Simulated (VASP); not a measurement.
# CdTe3 (P1) in VASP: notebook

The runs below take CdTe3 through single point, molecular dynamics, with PBE.

All numbers are computed with VASP 6.6.1; they aren't measurements. Logs are shortened: lines on timing, memory, paths and dates and some standing lists are left out, and cuts for length are marked.

### 1 The cell of the first run

The typed cell holds 4 atoms: a = 6.194 Å, b = 6.088 Å, c = 6.130 Å, α = 91.46°, β = 90.22°, γ = 90.80°.

### 2 Single point, PBE

Input file INCAR:

```
PREC = Accurate ; ENCUT = 520
EDIFF = 1E-6 ; ISMEAR = -1
SIGMA = 0.1 ; LREAL = F
LASPH = T ; NELM = 100
ALGO = Normal ; ISIF = 2
LWAVE = F ; LCHARG = F
GGA = PE ; NBANDS = 23
```

Input file KPOINTS:

```
regular mesh
0
Gamma
  3 3 3
```

Input file POSCAR:

```
CdTe3
1.0
    6.1936972300     -0.0429572000     -0.0123276500
   -0.0429572000      6.0873698800     -0.0781222900
   -0.0123276500     -0.0781222900      6.1295253200
Cd Te
1 3
Direct
    0.9400629066     -0.0047327913      0.9723124906
    0.4675132924      0.9888056764      0.5139228471
    0.0013489779      0.5327638984      0.5418806828
    0.5235376222      0.5153073113      0.9583627882
```

Potentials or basis: VASP PAW PBE potentials, release 64 (Cd, Te).

Started as:

```bash
> cat potpaw_PBE.64/Cd/POTCAR potpaw_PBE.64/Te/POTCAR > POTCAR
> mpirun -np 1 vasp_std > vasp.out
```

OUTCAR:

```text
PREC = Accurate
   ENCUT = 520
   EDIFF = 1E-6
   ISMEAR = -1
   LREAL = F
   LASPH = T
   NELM = 100
   ISIF = 2
   GGA = PE

 ion  position               nearest neighbor table
   1  0.940  0.995  0.972-
   2  0.468  0.989  0.514-
   3  0.001  0.533  0.542-
   4  0.524  0.515  0.958-

  LATTYP: Found a triclinic cell.
 ALAT       =     6.1300355392
 B/A-ratio  =     1.4272731994
 C/A-ratio  =     1.7298660250
 COS(alpha) =     0.0014580864
 COS(beta)  =     0.5656905995
 COS(gamma) =     0.7184220308

  Lattice vectors:

 A1 = (   0.0123276500,   0.0781222900,  -6.1295253200)
 A2 = (  -0.0306295500,   6.1654921700,  -6.2076476100)
 A3 = (   6.2489820800,  -6.0522047900,  -6.0637306800)

Analysis of symmetry for initial positions (statically):
=====================================================================
 Subroutine PRICEL returns:
 Original cell was already a primitive cell.

 Routine SETGRP: Setting up the symmetry group for a
 triclinic supercell.

 Subroutine GETGRP returns: Found  1 space group operations
 (whereof  1 operations were pure point group operations)
 out of a pool of  2 trial point group operations.

The static configuration has the point symmetry C_1 .

Analysis of symmetry for dynamics (positions and initial velocities):
=====================================================================
 Subroutine PRICEL returns:
 Original cell was already a primitive cell.

 Routine SETGRP: Setting up the symmetry group for a
 triclinic supercell.

 Subroutine GETGRP returns: Found  1 space group operations
 (whereof  1 operations were pure point group operations)
 out of a pool of  2 trial point group operations.

The dynamic configuration has the point symmetry C_1 .

 Subroutine INISYM returns: Found  1 space group operations
 (whereof  1 operations are pure point group operations),
 and found     1 'primitive' translations

----------------------------------------------------------------------------------------

                                     Primitive cell

  volume of cell :     231.0534

  direct lattice vectors                    reciprocal lattice vectors
     6.193697230 -0.042957200 -0.012327650     0.161463061  0.001143763  0.000339311
    -0.042957200  6.087369880 -0.078122290     0.001143763  0.164309535  0.002096465
    -0.012327650 -0.078122290  6.129525320     0.000339311  0.002096465  0.163172173

  length of vectors
     6.193858464  6.088022706  6.130035539     0.161467469  0.164326889  0.163185993

  position of ions in fractional coordinates (direct lattice)
     0.940062907  0.995267209  0.972312491
     0.467513292  0.988805676  0.513922847
     0.001348978  0.532763898  0.541880683
     0.523537622  0.515307311  0.958362788

  ion indices of the primitive-cell ions
   primitive index   ion index
                 1           1
                 2           2
                 3           3
                 4           4

----------------------------------------------------------------------------------------

 KPOINTS: regular mesh

Automatic generation of k-mesh.
 Grid dimensions read from file:
 generate k-points for:    3    3    3

 Generating k-lattice:

  Cartesian coordinates                     Fractional coordinates (reciprocal lattice)
     0.053821020  0.000381254  0.000113104     0.333333333 -0.000000000  0.000000000
     0.000381254  0.054769845  0.000698822    -0.000000000  0.333333333 -0.000000000
     0.000113104  0.000698822  0.054390724     0.000000000 -0.000000000  0.333333333

  Length of vectors
     0.053822490  0.054775630  0.054395331

  Shift w.r.t. Gamma in fractional coordinates (k-lattice)
     0.000000000  0.000000000  0.000000000

 Subroutine IBZKPT returns following result:
 ===========================================

 Found     14 irreducible k-points:

 Following reciprocal coordinates:
            Coordinates               Weight
  0.000000  0.000000  0.000000      1.000000
  0.333333  0.000000 -0.000000      2.000000
  0.000000  0.333333  0.000000      2.000000
  0.333333  0.333333 -0.000000      2.000000
 -0.333333  0.333333  0.000000      2.000000
  0.000000  0.000000  0.333333      2.000000
  0.333333  0.000000  0.333333      2.000000
 -0.333333  0.000000  0.333333      2.000000
 -0.000000  0.333333  0.333333      2.000000
  0.333333  0.333333  0.333333      2.000000
 -0.333333  0.333333  0.333333      2.000000
 -0.000000 -0.333333  0.333333      2.000000
  0.333333 -0.333333  0.333333      2.000000
 -0.333333 -0.333333  0.333333      2.000000
   k-points           NKPTS =     14   k-points in BZ     NKDIM =     14   number of bands    NBANDS=     23
   number of dos      NEDOS =    301   number of ions     NIONS =      4
   total plane-waves  NPLWV = 110592
   dimension x,y,z NGX =    48 NGY =   48 NGZ =   48
   dimension x,y,z NGXF=    96 NGYF=   96 NGZF=   96
   ions per type =               1   3
   NGX,Y,Z   is equivalent  to a cutoff of  12.88, 13.11, 13.02 a.u.
   NGXF,Y,Z  is equivalent  to a cutoff of  25.77, 26.21, 26.04 a.u.
 SYSTEM =  unknown system
   PREC   = accura    normal or accurate (medium, high low for compatibility)
   ISTART =      0    job   : 0-new  1-cont  2-samecut
   ICHARG =      2    charge: 1-file 2-atom 10-const
   ISPIN  =      1    spin polarized calculation?
   LNONCOLLINEAR =      F non collinear calculations
   LSORBIT =      F    spin-orbit coupling
   LASPH  =      T    aspherical Exc in radial PAW
   ENCUT  =  520.0 eV  38.22 Ry    6.18 a.u.  11.52 11.32 11.40*2*pi/ulx,y,z
   NELM   =    100;   NELMIN=  2; NELMDL= -5     # of ELM steps
   EDIFF  = 0.1E-05   stopping-criterion for ELM
   LREAL  =      F    real-space projection
   EDIFFG = 0.1E-04   stopping-criterion for IOM
   NSW    =      0    number of steps for IOM
   IBRION =     -1    ionic relax: 0-MD 1-quasi-New 2-CG
   NFREE  =      0    steps in history (QN), initial steepest desc. (CG)
   ISIF   =      2    stress and relaxation
   ISYM   =      2    0-nonsym 1-usesym 2-fastsym
   POTIM  = 0.5000    time-step for ionic-motion
   TEBEG  =    0.0;   TEEND  =   0.0 temperature during run
   PSTRESS=    0.0 pullay stress
   NELECT =      30.0000    total number of electrons
   NUPDOWN=      -1.0000    fix difference up-down
   EMIN   =  10.00;   EMAX   =-10.00  energy-range for DOS
   EFERMI =   0.00;   METHOD = LEGACY
   ISMEAR =    -1;   SIGMA  =   0.10  broadening in eV -4-tet -1-fermi 0-gaus
   EFERMI_NEDOS =   21; number of points for ismear=-14 and -15
   IALGO  =     38    algorithm
   IMIX   =      4    mixing-type and parameters
     AMIX     =   0.40;   BMIX     =  1.00
     AMIX_MAG =   1.60;   BMIX_MAG =  1.00
  volume/ion in A,a.u.               =      57.76       389.81
  Fermi-wavevector in a.u.,A,eV,Ry     =   0.828981  1.566547  9.350049  0.687209
  Thomas-Fermi vector in A             =   1.941450
   LORBIT       =      0    0 simple, 1 ext, 2 COOP (PROOUT), +10 PAW based schemes
   GGA     = PE    functional components
   LHFCALC =     F    Hartree Fock is set to
   AEXX    =    0.0000 exact exchange contribution
   IVDW    =     0    specifies the selected vdW correction
   LEPSILON=     F    determine dielectric tensor
   LRPA    =     F    only Hartree local field effects (RPA)
 non-spin polarized calculation
  energy-cutoff  :      520.00
  volume of cell :      231.05
 maximum number of plane-waves:      6235
 NGX is ok and might be reduce to    48
   NGX = 23   NGY = 23   NGZ = 23

 number of electron      30.0000005 magnetization

 Free energy of the ion-electron system (eV)
  ---------------------------------------------------
  ext. energy  EPLUGINS =         0.00000000
  ---------------------------------------------------
  free energy    TOTEN  =        -5.42301089 eV

  energy without entropy =       -5.13325609  energy(sigma->0) =       -5.27813349

 E-fermi :  -0.0357     XC(G=0):  -6.9480

 val. band max:       -0.0685190375   @ k =   0.3333   0.3333   0.3333
 cond. band min:      -0.0283426382   @ k =  -0.0000  -0.3333   0.3333
 fundamental gap:      0.0401763993
 Fermi energy:        -0.0356717148

 k-point     1 :       0.0000    0.0000    0.0000
  band No.  band energies     occupation
      1     -10.2857      2.00000
      2      -9.6197      2.00000
      3      -9.5880      2.00000
      4      -7.6932      2.00000
      5      -7.6905      2.00000
      6      -7.6868      2.00000
[... 15 lines left out ...]
     22       5.0724      0.00000
     23       5.6018      0.00000

 k-point     2 :       0.3333    0.0000   -0.0000
  band No.  band energies     occupation
      1     -10.1503      2.00000
      2      -9.7952      2.00000
      3      -9.5642      2.00000
      4      -7.6941      2.00000
      5      -7.6903      2.00000
      6      -7.6881      2.00000
[... 15 lines left out ...]
     22       5.7722      0.00000
     23       6.4042      0.00000

 k-point     3 :       0.0000    0.3333    0.0000
  band No.  band energies     occupation
      1     -10.1761      2.00000
      2      -9.7201      2.00000
      3      -9.6083      2.00000
      4      -7.6935      2.00000
      5      -7.6924      2.00000
      6      -7.6867      2.00000
[... 15 lines left out ...]
     22       5.8931      0.00000
     23       6.2650      0.00000
[... 235 lines left out ...]
 k-point    13 :       0.3333   -0.3333    0.3333
  band No.  band energies     occupation
      1     -10.0112      2.00000
      2      -9.7696      2.00000
      3      -9.7167      2.00000
      4      -7.6909      2.00000
      5      -7.6903      2.00000
      6      -7.6856      2.00000
[... 15 lines left out ...]
     22       6.1685      0.00000
     23       6.7262      0.00000

 k-point    14 :      -0.3333   -0.3333    0.3333
  band No.  band energies     occupation
      1      -9.9887      2.00000
      2      -9.8235      2.00000
      3      -9.6865      2.00000
      4      -7.6912      2.00000
      5      -7.6894      2.00000
      6      -7.6844      2.00000
[... 15 lines left out ...]
     22       6.2554      0.00000
     23       6.6494      0.00000

------------------------ aborting loop because EDIFF is reached ----------------------------------------

  FORCE on cell =-STRESS in cart. coord.  units (eV):
  Direction    XX          YY          ZZ          XY          YZ          ZX
  --------------------------------------------------------------------------------------
  -------------------------------------------------------------------------------------
  Total       -7.0141428     -7.2932894     -6.6146494     -0.3443592     -0.2208718      0.2565876
  in kB      -48.6376829    -50.5733494    -45.8675031     -2.3878662     -1.5315761      1.7792378
  external PRESSURE =     -48.3595118 kB  Pullay stress =       0.0000000 kB

 VOLUME and BASIS-vectors are now :
 -----------------------------------------------------------------------------
  energy-cutoff  :      520.00
  volume of cell :      231.05
      direct lattice vectors                 reciprocal lattice vectors
     6.193697230 -0.042957200 -0.012327650     0.161463061  0.001143763  0.000339311
    -0.042957200  6.087369880 -0.078122290     0.001143763  0.164309535  0.002096465
    -0.012327650 -0.078122290  6.129525320     0.000339311  0.002096465  0.163172173

 POSITION                                       TOTAL-FORCE (eV/Angst)
 -----------------------------------------------------------------------------------
      5.76772      5.94222      5.87047        -0.251029     -0.157021     -0.227428
      2.84682      5.95899      3.06709        -0.237121     -0.359591      0.282322
     -0.02121      3.20074      3.27983         0.079420      0.393766      0.623169
      3.20868      3.03951      5.82760         0.408729      0.122846     -0.678064
 -----------------------------------------------------------------------------------
    total drift:                               -0.000042     -0.000126      0.000577

  FREE ENERGIE OF THE ION-ELECTRON SYSTEM (eV)
  ---------------------------------------------------
  free  energy   TOTEN  =        -5.4230108927 eV

  energy  without entropy=       -5.1332560903  energy(sigma->0) =       -5.27813349
```

It took 66 s on 1 thread of Intel Xeon Platinum 8259CL at 2.50GHz (Skylake/Cascade Lake), shared host; peak memory 0.34 GiB.

Results:

| Quantity | Value |
| --- | --- |
| Free energy | -5.4230 eV |
| Pressure | -4.8 GPa |
| Largest force | 0.801 eV/Å |
| Band gap on the k mesh | zero (band 15 reaches 0.06 eV, above the bottom of band 16 at -0.03 eV) |

Forces on the atoms (eV/Å):
```
Cd  -0.251 -0.157 -0.227
Te  -0.237 -0.360  0.282
Te   0.079  0.394  0.623
Te   0.409  0.123 -0.678
```

Caveat: spin-orbit coupling is left out, which moves the levels of the heavy elements.

### 3 Single point, PBE

Input file INCAR:

```
PREC = Accurate ; ENCUT = 520
EDIFF = 1E-7 ; ISMEAR = -1
SIGMA = 0.1 ; LREAL = False
LASPH = True ; NELM = 100
ALGO = Normal ; ISIF = 2
LWAVE = False ; LCHARG = False
GGA = PE ; NBANDS = 23
```

Input file KPOINTS:

```
Automatic mesh
0
Gamma
  3 3 3
```

Input file POSCAR:

```
CdTe3
1.0
    6.1936972300     -0.0429572000     -0.0123276500
   -0.0429572000      6.0873698800     -0.0781222900
   -0.0123276500     -0.0781222900      6.1295253200
Cd Te
1 3
Direct
    0.9384174027     -0.0161199708      0.9750225083
    0.4703333212      0.9851281562      0.5144404187
   -0.0039363125      0.5397183567      0.5533806178
    0.5274525044      0.5220622534      0.9439579162
```

Potentials or basis: VASP PAW PBE potentials, release 64 (Cd, Te).

Started as:

```bash
> cat potpaw_PBE.64/Cd/POTCAR potpaw_PBE.64/Te/POTCAR > POTCAR
> mpirun -np 1 vasp_std > vasp.out
```

It took 79 s on 1 thread of Intel Xeon Platinum 8259CL at 2.50GHz (Skylake/Cascade Lake), shared host; peak memory 0.35 GiB.

The run converged. Its results:

```yaml
Free_energy: -5.6007 eV
Pressure: -4.8 GPa
Largest_force: 1.074 eV/Å
Band_gap_on_the_k_mesh: zero (band 15 reaches 0.13 eV, above the bottom of band 16 at -0.05 eV)
```

Forces on the atoms (eV/Å):
```
Cd  -0.257 -0.243 -0.258
Te  -0.163 -0.471  0.352
Te  -0.073  0.477  0.830
Te   0.492  0.237 -0.924
```

Stress tensor (GPa, compression positive):
```
-4.89 -0.25  0.30
-0.25 -4.90 -0.07
 0.30 -0.07 -4.58
```

Levels at points of the mesh, in eV from the Fermi level:
```csv
k point,band 13,band 14,band 15,band 16,band 17,band 18
"(0.00, 0.00, 0.00)",-0.44,-0.37,-0.25,0.26,0.29,0.48
```

Caveat: spin-orbit coupling is left out, which moves the levels of the heavy elements; forces of over 1 eV/Å act on the atoms, so gaps and moduli don't describe the material at rest.

### 4 Single point, PBE

Input file INCAR:

```
SYSTEM = CdTe3
  PREC = Accurate
  ENCUT = 520
  EDIFF = 1E-6
  ISMEAR = -1
  SIGMA = 0.1
  LREAL = .False.
  LASPH = .True.
  NELM = 100
  ALGO = Normal
  ISIF = 2
  LWAVE = .False.
  LCHARG = .False.
  GGA = PE
  NBANDS = 23
```

Input file KPOINTS:

```
regular mesh
0
Gamma
  3 3 3
  0 0 0
```

Input file POSCAR:

```
CdTe3
1.0
    6.1936972300     -0.0429572000     -0.0123276500
   -0.0429572000      6.0873698800     -0.0781222900
   -0.0123276500     -0.0781222900      6.1295253200
Cd Te
1 3
Direct
    0.9353306693     -0.0289098530      0.9762494831
    0.4723544561      0.9791135959      0.5166846454
   -0.0095701674      0.5490946514      0.5690226195
    0.5337848778      0.5299683391      0.9249908202
```

Started as:

```bash
> cat potpaw_PBE.64/Cd/POTCAR potpaw_PBE.64/Te/POTCAR > POTCAR
> mpirun -np 1 vasp_std > vasp.out
```

It took 66 s on 1 thread of Intel Xeon Platinum 8259CL at 2.50GHz (Skylake/Cascade Lake), shared host; peak memory 0.35 GiB.

The run converged. Its results:

- Free energy: -5.9395 eV
- Pressure: -4.7 GPa
- Largest force: 1.427 eV/Å
- Band gap on the k mesh: zero (band 15 reaches 0.21 eV, above the bottom of band 16 at -0.02 eV)

Forces on the atoms (eV/Å):
```
Cd  -0.260 -0.317 -0.311
Te  -0.072 -0.623  0.474
Te  -0.272  0.553  1.070
Te   0.604  0.387 -1.233
```

Stress tensor (GPa, compression positive):
```
-4.93 -0.22  0.46
-0.22 -4.67  0.11
 0.46  0.11 -4.55
```

Levels at points of the mesh, in eV from the Fermi level:
| k point | band 12 | band 13 | band 14 | band 15 | band 16 | band 17 | band 18 | band 19 |
| --- | --- | --- | --- | --- | --- | --- | --- | --- |
| (0.00, 0.00, 0.00) | -1.34 | -0.54 | -0.40 | -0.26 | 0.15 | 0.29 | 0.57 | 4.23 |

Caveat: spin-orbit coupling is left out, which moves the levels of the heavy elements; forces of over 1 eV/Å act on the atoms, so gaps and moduli don't describe the material at rest.

[end of part 1 of 2]
